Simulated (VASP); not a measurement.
Runs of VASP 6.6.1 on C. The structure is that of space group Fmmm (No. 69), or close to it. The cells are those of the table. 

```tsv
cell	pressure (GPa)	largest force (eV/Å)
a = 4.032, b = 3.625, c = 2.496 Å, angles 80.1, 62.3, 37.6°, 2 atoms	-11.9	0.03
a = 3.967, b = 3.566, c = 2.456 Å, angles 80.1, 62.3, 37.6°, 2 atoms	1.1	0.03
a = 3.865, b = 3.475, c = 2.393 Å, angles 80.1, 62.3, 37.6°, 2 atoms	27.1	0.04
a = 3.830, b = 3.443, c = 2.371 Å, angles 80.1, 62.3, 37.6°, 2 atoms	(a)	0.04
a = 4.063, b = 3.653, c = 2.516 Å, angles 80.1, 62.3, 37.6°, 2 atoms	-17.4	0.03
a = 4.095, b = 3.681, c = 2.535 Å, angles 80.1, 62.3, 37.6°, 2 atoms	-22.3	0.03
a = 3.899, b = 3.506, c = 2.414 Å, angles 80.1, 62.3, 37.6°, 2 atoms	(b)	0.04
a = 3.999, b = 3.596, c = 2.476 Å, angles 80.1, 62.3, 37.6°, 2 atoms	-5.7	0.03
```

Alike in all rows: task single point; level r2SCAN; potentials or basis VASP PAW PBE potentials, release 64 (C); no spin polarisation; k mesh 14 × 14 × 14; cutoff (eV) 520; smearing methfessel-paxton 0.15 eV.

Problem. Estimate the missing entries.

Solution. (a) 37.9; (b) 17.4.

Caveats: the PAW data sets were made with another functional, which shifts forces and pressure a little; the stress differs along the axes, from -19 to 1 GPa (at least some runs); the stress differs along the axes, from 3 to 39 GPa (at least some runs); the stress differs along the axes, from 4 to 55 GPa (at least some runs); the stress differs along the axes, from -27 to 1 GPa (at least some runs); the stress differs along the axes, from -34 to 1 GPa (at least some runs); the stress differs along the axes, from 3 to 25 GPa (at least some runs).

Run times: 8 timed runs behind this (r2SCAN single point; inputs of 2 atoms) took 5.4 to 19 min of wall time each (median 8.5 min), on one MPI rank of Intel Xeon Platinum 8259CL (Skylake/Cascade Lake). Launch command: `mpirun -np 1 vasp_std > vasp.out`. The hosts were shared, so the times are rough.
